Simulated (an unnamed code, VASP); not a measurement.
## Two plane-wave programs on Hg

```
CELL_PARAMETERS angstrom
1.74632 1.00824 2.14788
-1.74632 1.00824 2.14788
0.00000 -2.01648 2.14788
ATOMIC_POSITIONS crystal
Hg 0.00000 0.00000 0.00000
```

Alike in both runs: task single point; functional LDA; k mesh 9 × 9 × 9; occupations fermi-dirac, width 0.1 eV; no spin polarisation.

```csv
,VASP,unnamed code
version,VASP 6.6.1,unnamed code
potentials or method,"VASP PAW LDA potentials, release 64 (Hg_sv_GW), cutoff 500 eV","plane waves (420 eV) with PAW, scalar-relativistic"
valence electrons in the cell,20,20
```

|  | VASP | unnamed code | unnamed code less VASP |
| --- | --- | --- | --- |
| pressure (GPa) | -1.1 | 0.0 | +1.12 |
| traceless stress, the component that is largest in VASP (GPa) | 0.80 | 0.64 | -0.159 |

LDA's correlation is that of Perdew and Zunger in VASP and of Perdew and Wang (1992) in the unnamed code.

Neither program's run includes spin-orbit coupling.

Time and hardware:

- unnamed code: 0.66 s of wall time on 2 threads of an Arm Neoverse V2, started by `dft run input.yaml --threads 2 --pin off --max-ram 5120MiB --backend cpu --events-out ev --progress --plain --runs-dir out`.

Each time is that of a single run on a host shared with other jobs, which can slow it. A run may also have computed things that aren't shown. The unnamed code was a development build.
